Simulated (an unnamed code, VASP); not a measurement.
## Two plane-wave programs on MoS2

```
Mo S
1.0
     1.57655    0.91022    5.99626
    -1.57655    0.91022    5.99626
     0.00000   -1.82045    5.99626
Mo S
1 2
Direct
  0.00008 0.00008 0.00008
  0.24654 0.24654 0.24654
  0.42038 0.42038 0.42038
```

Alike in both runs: task single point; functional PBE; dispersion D3(BJ); k mesh 12 × 12 × 12; occupations gaussian, width 0.02 eV; no spin polarisation.

|  | VASP | unnamed code |
| --- | --- | --- |
| version | VASP 6.6.1 | unnamed code |
| potentials or method | VASP PAW PBE potentials, release 64 (Mo_sv, S) | scalar-relativistic, plane waves, PAW |
| plane-wave cutoff (eV) | 520 | 420 |
| valence electrons in the cell | 26 | 26 |

```csv
,VASP,unnamed code,unnamed code less VASP
gap on the k mesh at the Fermi level (eV),0.81,0.79,-0.017
least direct gap on the mesh (eV),1.77,1.77,-0.004
```

Cost of the runs:

|  | VASP | unnamed code |
| --- | --- | --- |
| wall time | not given | 24 s |
| run on | 1 core | 1 thread |
| processor | AMD EPYC 9R45 (Zen 5) | Arm Neoverse V2 |
| launch command | `mpirun -np 1 vasp_std > vasp.out` | `dft run input.yaml --threads 1 --pin off --max-ram 2560MiB --backend cpu --events-out ev --progress --plain --runs-dir out` |

Each run was timed once on a host shared with other jobs, which can slow it. A run may also have computed things that aren't shown. The unnamed code was a development build.
